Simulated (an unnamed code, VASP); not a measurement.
## Si: VASP beside the unnamed code

```
Si
1.0
     3.75227    0.00000    0.00000
    -1.87614    3.24956    0.00000
     0.00000    0.00000    6.45541
Si
4
Direct
  0.33333 0.66667 0.06781
  0.66667 0.33333 0.56781
  0.33333 0.66667 0.43219
  0.66667 0.33333 0.93219
```

Alike in both runs: task single point; functional LDA; k mesh 12 × 12 × 6; occupations gaussian, width 0.03 eV; no spin polarisation.

|  | VASP | unnamed code |
| --- | --- | --- |
| version | VASP 6.6.1 | unnamed code |
| potentials or method | VASP PAW LDA potentials, release 64 (Si), cutoff 520 eV | scalar-relativistic, plane waves, PAW |
| valence electrons in the cell | 16 | 16 |

|  | VASP | unnamed code | unnamed code less VASP |
| --- | --- | --- | --- |
| gap on the k mesh at the Fermi level (eV) | 0.24 | 0.25 | +0.006 |
| least direct gap on the mesh (eV) | 1.31 | 1.30 | -0.007 |
| pressure (GPa) | -0.2 | -0.2 | -0.07 |
| traceless stress, the component that is largest in VASP (GPa) | -3.34 | -3.31 | +0.029 |
| rms of the force components (eV/Å) | 0.235 | 0.236 | +0.0007 |

LDA's correlation is that of Perdew and Zunger in VASP and of Perdew and Wang (1992) in the unnamed code. Atom by atom the forces differ by 0.001 eV/Å (rms over components).

Run times:

|  | VASP | unnamed code |
| --- | --- | --- |
| wall time | not given | 4.3 s |
| run on | 1 core | 2 threads |
| processor | Intel Xeon Platinum 8488C (Sapphire Rapids) | Arm Neoverse N1 |
| launch command | `mpirun -np 1 vasp_std > vasp.out` | `dft run input.yaml --threads 2 --pin off --max-ram 4096MiB --backend cpu --events-out ev --progress --plain --runs-dir out` |

Each time is that of a single run on a shared host, so it is rough. A time includes anything else that the run computed. The unnamed code was a development build.
